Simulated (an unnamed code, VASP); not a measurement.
GaN in VASP and in the unnamed code

```
Ga N
1.0
     3.11787    0.01560    0.02989
    -1.54542    2.72440   -0.01297
     0.04873    0.00371    5.13599
Ga N
2 2
Direct
  0.36767 0.65446 0.99708
  0.70840 0.38488 0.49741
  0.22008 0.60036 0.39320
  0.70385 0.36030 0.86231
```

Change from the starting cell: all atoms moved at random, sigma 0.15 Å a component, cell strained at random, sigma 0.01.

Alike in both runs: task single point; functional LDA; k mesh 12 × 12 × 4; occupations gaussian, width 0.05 eV; no spin polarisation.

|  | VASP | unnamed code |
| --- | --- | --- |
| version | VASP 6.6.1 | unnamed code |
| potentials or method | VASP PAW LDA potentials, release 64 (Ga_d, N), cutoff 520 eV | scalar-relativistic, plane waves, PAW |
| valence electrons in the cell | 36 | 36 |

```csv
,VASP,unnamed code,unnamed code less VASP
gap on the k mesh at the Fermi level (eV),1.90,1.90,-0.008
least direct gap on the mesh (eV),1.90,1.90,-0.008
pressure (GPa),28.7,27.6,-1.11
"traceless stress, the component that is largest in VASP (GPa)",37.36,36.91,-0.443
rms of the force components (eV/Å),7.546,7.503,-0.0428
```

LDA's correlation is that of Perdew and Zunger in VASP and of Perdew and Wang (1992) in the unnamed code. Atom by atom the forces differ by 0.046 eV/Å (rms over components).

How long it took:

- unnamed code: 21 s of wall time on 2 threads of an Arm Neoverse V1, started by `dft run input.yaml --threads 2 --pin off --max-ram 5120MiB --backend cpu --events-out ev --progress --plain --runs-dir out`.

Each time is that of a single run on a host shared with other jobs, which can slow it. A time includes anything else that the run computed. The unnamed code was a development build. These times show the scale of the cost.
